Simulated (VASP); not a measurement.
Wanted: the native input for a VASP 6.6.1 run.

```
Task                   : single point
Functional             : PBE
Potentials or basis    : VASP PAW PBE potentials, release 64 (K_sv, Re)
Cutoff                 : 600 eV
k mesh                 : 5 × 5 × 5
Occupations            : methfessel-paxton, width 0.15 eV
Spin                   : no spin polarisation
Dipole correction      : no
Further INCAR settings : ALGO = Normal; EDIFF = 1e-06; NBANDS = 25
```

The structure of K3Re lies in POSCAR:

```
K3Re
1.0
    0.0000000000      4.2641968294      4.2641968294
    4.2641968294      0.0000000000      4.2641968294
    4.2641968294      4.2641968294      0.0000000000
K Re
3 1
Direct
    0.7500000000      0.7500000000      0.7500000000
    0.2500000000      0.2500000000      0.2500000000
    0.5000000000      0.5000000000      0.5000000000
    0.0000000000      0.0000000000      0.0000000000
```

These files were run (other wordings do the same):

INCAR

```
PREC     = Accurate       # precision mode
ENCUT    = 600            # plane-wave cutoff, eV
EDIFF    = 1E-6           # SCF threshold, eV
ISMEAR   = 1              # smearing method
SIGMA    = 0.15           # smearing width, eV
LREAL    = F              # projectors in reciprocal space
LASPH    = T              # aspherical terms in the spheres
NELM     = 120            # most SCF steps
ALGO     = Normal         # electronic algorithm
ISIF     = 2              # what is computed and relaxed
LWAVE    = F              # write WAVECAR
LCHARG   = F              # write CHGCAR
GGA      = PE             # functional
NBANDS   = 25             # bands
GGA_COMPAT= F
```

KPOINTS

```
Automatic mesh
0
Gamma
  5 5 5
```

Potentials or basis: VASP PAW PBE potentials, release 64 (K_sv, Re).

Launch:

```console
$ cat potpaw_PBE.64/K_sv/POTCAR potpaw_PBE.64/Re/POTCAR > POTCAR
$ mpirun -np 1 vasp_std > vasp.out
```

Results of the run:

The pressure is -0.5 GPa. The band gap on the k mesh is zero (bands 17 and 18 overlap by 0.11 eV).

Caveat: spin-orbit coupling is left out, which moves the levels of the heavy elements.

It took 64 s on 1 thread of Intel Xeon 8481C, on a shared host, peak memory 0.33 GiB.
